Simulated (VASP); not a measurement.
# Ge4MoW (Cmmm) in VASP: single point with PBE

Aim: the single point of Ge4MoW with PBE.

Everything below comes from runs of VASP 6.6.1. Logs are shortened: lines on timing, memory, paths and dates and some standing lists are left out, and cuts for length are marked.

### 1 The cell of the first run

It takes space group Cmmm (No. 65, orthorhombic). The conventional cell has a = 4.724 Å, b = 8.286 Å, c = 4.723 Å, α = 90.00°, β = 90.00°, γ = 90.00°. Within 3.5 Å of Ge (site symmetry m2m) lie 9 Ge at 2.69 to 3.34 Å and 2 W at 2.72 Å and 3 Mo at 2.72 to 2.80 Å. Ge (site symmetry m2m) has 9 Ge at 2.68 to 3.34 Å and 2 Mo at 2.72 Å and 3 W at 2.72 to 2.80 Å within 3.5 Å. Within 3.6 Å of Mo (site symmetry mmm) lie 10 Ge at 2.72 to 2.80 Å and 4 W at 3.34 Å. Within 3.6 Å of W (site symmetry mmm) lie 10 Ge at 2.72 to 2.80 Å and 4 Mo at 3.34 Å.

### 2 Single point, PBE

INCAR

```
SYSTEM = Ge4MoW
  PREC = Accurate
  ENCUT = 520
  EDIFF = 1E-6
  ISMEAR = 0
  SIGMA = 0.1
  LREAL = .FALSE.
  LASPH = .TRUE.
  NELM = 60
  ALGO = Normal
  ISIF = 2
  LWAVE = .FALSE.
  LCHARG = .FALSE.
  GGA = PE
  NBANDS = 51
```

KPOINTS

```
regular mesh
0
G
  10 10 8
  0 0 0
```

POSCAR

```
Ge4MoW
1.0
    2.3619767067     -4.1431387717      0.0000000000
    2.3619767067      4.1431387717      0.0000000000
    0.0000000000      0.0000000000      4.7234375937
Ge Mo W
4 1 1
Direct
    0.3376858232      0.6623141768      0.0000000000
    0.8381241722      0.1618758278      0.5000000000
    0.6623141768      0.3376858232      0.0000000000
    0.1618758278      0.8381241722      0.5000000000
    0.0000000000      0.0000000000      0.0000000000
    0.5000000000      0.5000000000      0.5000000000
```

Potentials or basis: VASP PAW PBE potentials, release 64 (Ge_d, Mo_sv, W_sv).

Launch:

```
> cat potpaw_PBE.64/Ge_d/POTCAR potpaw_PBE.64/Mo_sv/POTCAR potpaw_PBE.64/W_sv/POTCAR > POTCAR
> mpirun -np 1 vasp_std > vasp.out
```

OUTCAR:

```text
SYSTEM = Ge4MoW
   PREC = Accurate
   ENCUT = 520
   EDIFF = 1E-6
   ISMEAR = 0
   LREAL = .FALSE.
   LASPH = .TRUE.
   NELM = 60
   ISIF = 2
   GGA = PE

 ion  position               nearest neighbor table
   1  0.338  0.662  0.000-   3 2.69   6 2.72   6 2.72   5 2.72   5 2.72   3 2.77   3 2.77   4 2.77
                             4 2.77   5 2.80
   2  0.838  0.162  0.500-   4 2.68   5 2.72   5 2.72   6 2.72   6 2.72   3 2.77   3 2.77   4 2.78
                             4 2.78   6 2.80
   3  0.662  0.338  0.000-   1 2.69   6 2.72   6 2.72   5 2.72   5 2.72   1 2.77   1 2.77   2 2.77
                             2 2.77   5 2.80
   4  0.162  0.838  0.500-   2 2.68   5 2.72   5 2.72   6 2.72   6 2.72   1 2.77   1 2.77   2 2.78
                             2 2.78   6 2.80
   5  0.000  0.000  0.000-   2 2.72   4 2.72   2 2.72   4 2.72   3 2.72   1 2.72   3 2.72   1 2.72
                             3 2.80   1 2.80   6 3.34   6 3.34   6 3.34   6 3.34
   6  0.500  0.500  0.500-   4 2.72   2 2.72   4 2.72   2 2.72   1 2.72   3 2.72   1 2.72   3 2.72
                             2 2.80   4 2.80   5 3.34   5 3.34   5 3.34   5 3.34

  LATTYP: Found a base centered orthorhombic cell.
 ALAT       =     4.7239534134
 B/A-ratio  =     1.7540980654
 C/A-ratio  =     0.9998908076

  Lattice vectors:

 A1 = (   2.3619767067,  -4.1431387717,   0.0000000000)
 A2 = (   2.3619767067,   4.1431387717,   0.0000000000)
 A3 = (   0.0000000000,   0.0000000000,   4.7234375937)

Analysis of symmetry for initial positions (statically):
=====================================================================
 Subroutine PRICEL returns:
 Original cell was already a primitive cell.

 Routine SETGRP: Setting up the symmetry group for a
 base centered orthorhombic supercell.

 Subroutine GETGRP returns: Found  8 space group operations
 (whereof  8 operations were pure point group operations)
 out of a pool of  8 trial point group operations.

The static configuration has the point symmetry D_2h.

Analysis of symmetry for dynamics (positions and initial velocities):
=====================================================================
 Subroutine PRICEL returns:
 Original cell was already a primitive cell.

 Routine SETGRP: Setting up the symmetry group for a
 base centered orthorhombic supercell.

 Subroutine GETGRP returns: Found  8 space group operations
 (whereof  8 operations were pure point group operations)
 out of a pool of  8 trial point group operations.

The dynamic configuration has the point symmetry D_2h.

 Subroutine INISYM returns: Found  8 space group operations
 (whereof  8 operations are pure point group operations),
 and found     1 'primitive' translations

----------------------------------------------------------------------------------------

                                     Primitive cell

  volume of cell :      92.4471

  direct lattice vectors                    reciprocal lattice vectors
     2.361976707 -4.143138772  0.000000000     0.211687100 -0.120681451  0.000000000
     2.361976707  4.143138772  0.000000000     0.211687100  0.120681451  0.000000000
     0.000000000  0.000000000  4.723437594     0.000000000  0.000000000  0.211710217

  length of vectors
     4.769122859  4.769122859  4.723437594     0.243670764  0.243670764  0.211710217

  position of ions in fractional coordinates (direct lattice)
     0.337685823  0.662314177  0.000000000
     0.838124172  0.161875828  0.500000000
     0.662314177  0.337685823  0.000000000
     0.161875828  0.838124172  0.500000000
     0.000000000  0.000000000  0.000000000
     0.500000000  0.500000000  0.500000000

  ion indices of the primitive-cell ions
   primitive index   ion index
                 1           1
                 2           2
                 3           3
                 4           4
                 5           5
                 6           6

----------------------------------------------------------------------------------------

 KPOINTS: regular mesh

Automatic generation of k-mesh.
 Grid dimensions read from file:
 generate k-points for:   10   10    8

 Generating k-lattice:

  Cartesian coordinates                     Fractional coordinates (reciprocal lattice)
     0.021168710 -0.012068145  0.000000000     0.100000000 -0.000000000  0.000000000
     0.021168710  0.012068145  0.000000000    -0.000000000  0.100000000  0.000000000
     0.000000000  0.000000000  0.026463777     0.000000000  0.000000000  0.125000000

  Length of vectors
     0.024367076  0.024367076  0.026463777

  Shift w.r.t. Gamma in fractional coordinates (k-lattice)
     0.000000000  0.000000000  0.000000000

 Subroutine IBZKPT returns following result:
 ===========================================

 Found    155 irreducible k-points:

 Following reciprocal coordinates:
            Coordinates               Weight
  0.000000  0.000000  0.000000      1.000000
  0.100000  0.000000  0.000000      4.000000
  0.200000  0.000000  0.000000      4.000000
  0.300000  0.000000  0.000000      4.000000
  0.400000  0.000000  0.000000      4.000000
  0.500000  0.000000  0.000000      2.000000
[... 16 lines left out ...]
  0.300000  0.300000  0.000000      2.000000
  0.400000  0.300000  0.000000      4.000000
 [... further k-points ...]
   k-points           NKPTS =    155   k-points in BZ     NKDIM =    155   number of bands    NBANDS=     51
   number of dos      NEDOS =    301   number of ions     NIONS =      6
   total plane-waves  NPLWV =  46656
   dimension x,y,z NGX =    36 NGY =   36 NGZ =   36
   dimension x,y,z NGXF=    72 NGYF=   72 NGZF=   72
   ions per type =               4   1   1
   NGX,Y,Z   is equivalent  to a cutoff of  12.55, 12.55, 12.67 a.u.
   NGXF,Y,Z  is equivalent  to a cutoff of  25.10, 25.10, 25.34 a.u.
 SYSTEM =  Ge4MoW
   PREC   = accura    normal or accurate (medium, high low for compatibility)
   ISTART =      0    job   : 0-new  1-cont  2-samecut
   ICHARG =      2    charge: 1-file 2-atom 10-const
   ISPIN  =      1    spin polarized calculation?
   LNONCOLLINEAR =      F non collinear calculations
   LSORBIT =      F    spin-orbit coupling
   LASPH  =      T    aspherical Exc in radial PAW
   ENCUT  =  520.0 eV  38.22 Ry    6.18 a.u.   8.87  8.87  8.78*2*pi/ulx,y,z
   NELM   =     60;   NELMIN=  2; NELMDL= -5     # of ELM steps
   EDIFF  = 0.1E-05   stopping-criterion for ELM
   LREAL  =      F    real-space projection
   EDIFFG = 0.1E-04   stopping-criterion for IOM
   NSW    =      0    number of steps for IOM
   IBRION =     -1    ionic relax: 0-MD 1-quasi-New 2-CG
   NFREE  =      0    steps in history (QN), initial steepest desc. (CG)
   ISIF   =      2    stress and relaxation
   ISYM   =      2    0-nonsym 1-usesym 2-fastsym
   POTIM  = 0.5000    time-step for ionic-motion
   TEBEG  =    0.0;   TEEND  =   0.0 temperature during run
   PSTRESS=    0.0 pullay stress
   NELECT =      84.0000    total number of electrons
   NUPDOWN=      -1.0000    fix difference up-down
   EMIN   =  10.00;   EMAX   =-10.00  energy-range for DOS
   EFERMI =   0.00;   METHOD = LEGACY
   ISMEAR =     0;   SIGMA  =   0.10  broadening in eV -4-tet -1-fermi 0-gaus
   EFERMI_NEDOS =   21; number of points for ismear=-14 and -15
   IALGO  =     38    algorithm
   IMIX   =      4    mixing-type and parameters
     AMIX     =   0.40;   BMIX     =  1.00
     AMIX_MAG =   1.60;   BMIX_MAG =  1.00
  volume/ion in A,a.u.               =      15.41       103.98
  Fermi-wavevector in a.u.,A,eV,Ry     =   1.585636  2.996418 34.208334  2.514242
  Thomas-Fermi vector in A             =   2.685070
   LORBIT       =      0    0 simple, 1 ext, 2 COOP (PROOUT), +10 PAW based schemes
   GGA     = PE    functional components
   LHFCALC =     F    Hartree Fock is set to
   AEXX    =    0.0000 exact exchange contribution
   IVDW    =     0    specifies the selected vdW correction
   LEPSILON=     F    determine dielectric tensor
   LRPA    =     F    only Hartree local field effects (RPA)
 non-spin polarized calculation
 Gauss-broadening in eV      SIGMA  =   0.10
  energy-cutoff  :      520.00
  volume of cell :       92.45
 maximum number of plane-waves:      2519
   NGX = 17   NGY = 17   NGZ = 17

 number of electron      84.0000005 magnetization

 Free energy of the ion-electron system (eV)
  ---------------------------------------------------
  ext. energy  EPLUGINS =         0.00000000
  ---------------------------------------------------
  free energy    TOTEN  =       -42.14644458 eV

  energy without entropy =      -42.13771910  energy(sigma->0) =      -42.14208184

 E-fermi :  10.0596     XC(G=0): -12.7893

 val. band max:       10.0467926898   @ k =   0.4000   0.2000   0.3750
 cond. band min:      10.0598349292   @ k =  -0.3000   0.3000   0.1250
 fundamental gap:      0.0130422394
 Fermi energy:        10.0595684848

 k-point     1 :       0.0000    0.0000    0.0000
  band No.  band energies     occupation
      1     -63.9625      2.00000
      2     -50.8355      2.00000
      3     -28.2251      2.00000
      4     -28.2227      2.00000
      5     -28.1642      2.00000
      6     -24.9968      2.00000
[... 43 lines left out ...]
     50      13.6037      0.00000
     51      14.4463      0.00000

 k-point     2 :       0.1000    0.0000    0.0000
  band No.  band energies     occupation
      1     -63.9625      2.00000
      2     -50.8355      2.00000
      3     -28.2253      2.00000
      4     -28.2226      2.00000
      5     -28.1643      2.00000
      6     -24.9970      2.00000
[... 43 lines left out ...]
     50      14.1821      0.00000
     51      14.6912      0.00000

 k-point     3 :       0.2000    0.0000    0.0000
  band No.  band energies     occupation
      1     -63.9624      2.00000
      2     -50.8355      2.00000
      3     -28.2258      2.00000
      4     -28.2223      2.00000
      5     -28.1645      2.00000
      6     -24.9974      2.00000
[... 43 lines left out ...]
     50      14.7357      0.00000
     51      14.7555      0.00000
[... 1027 lines left out ...]
 k-point    23 :       0.3000    0.3000    0.0000
  band No.  band energies     occupation
      1     -63.9624      2.00000
      2     -50.8354      2.00000
      3     -28.2270      2.00000
      4     -28.2216      2.00000
      5     -28.1657      2.00000
      6     -24.9984      2.00000
[... 43 lines left out ...]
     50      13.6960      0.00000
     51      14.1938      0.00000

 k-point    24 :       0.4000    0.3000    0.0000
  band No.  band energies     occupation
      1     -63.9624      2.00000
      2     -50.8354      2.00000
      3     -28.2266      2.00000
      4     -28.2219      2.00000
      5     -28.1663      2.00000
      6     -24.9977      2.00000
[... 43 lines left out ...]
     50      14.1496      0.00000
     51      14.4863      0.00000

 [... further k-points ...]
[... 5 lines left out ...]
  --------------------------------------------------------------------------------------
  -------------------------------------------------------------------------------------
  Total        0.1512787      0.1632534      0.1544250      0.0000000      0.0000000      0.0000000
  in kB        2.6217728      2.8293032      2.6763012      0.0000000      0.0000000      0.0000000
  external PRESSURE =       2.7091257 kB  Pullay stress =       0.0000000 kB

 VOLUME and BASIS-vectors are now :
 -----------------------------------------------------------------------------
  energy-cutoff  :      520.00
  volume of cell :       92.45
      direct lattice vectors                 reciprocal lattice vectors
     2.361976707 -4.143138772  0.000000000     0.211687100 -0.120681451  0.000000000
     2.361976707  4.143138772  0.000000000     0.211687100  0.120681451  0.000000000
     0.000000000  0.000000000  4.723437594     0.000000000  0.000000000  0.211710217

 POSITION                                       TOTAL-FORCE (eV/Angst)
 -----------------------------------------------------------------------------------
      2.36198      1.34498      0.00000         0.000000      0.005715      0.000000
      2.36198     -2.80179      2.36172         0.000000      0.004731      0.000000
      2.36198     -1.34498      0.00000         0.000000     -0.005715     -0.000000
      2.36198      2.80179      2.36172         0.000000     -0.004731      0.000000
      0.00000      0.00000      0.00000         0.000000      0.000000      0.000000
      2.36198      0.00000      2.36172         0.000000      0.000000      0.000000
 -----------------------------------------------------------------------------------
    total drift:                                0.000000     -0.000000      0.000000

  FREE ENERGIE OF THE ION-ELECTRON SYSTEM (eV)
  ---------------------------------------------------
  free  energy   TOTEN  =       -42.1464445801 eV

  energy  without entropy=      -42.1377191045  energy(sigma->0) =      -42.14208184
```

It took 11 min on 1 thread of Intel Xeon 8259CL, shared host; peak memory 0.67 GiB.

Results:

```
Free energy            : -42.1464 eV
Pressure               : 0.3 GPa
Largest force          : 0.006 eV/Å
Band gap on the k mesh : zero (bands 42 and 43 overlap by 0.98 eV)
```

Forces in eV/Å, atoms in the order of the input:
```
Ge   0.000  0.006  0.000
Ge   0.000  0.005  0.000
Ge   0.000 -0.006  0.000
Ge   0.000 -0.005  0.000
Mo   0.000  0.000  0.000
W    0.000  0.000  0.000
```

Caveat: spin-orbit coupling is left out, which moves the levels of the heavy elements.
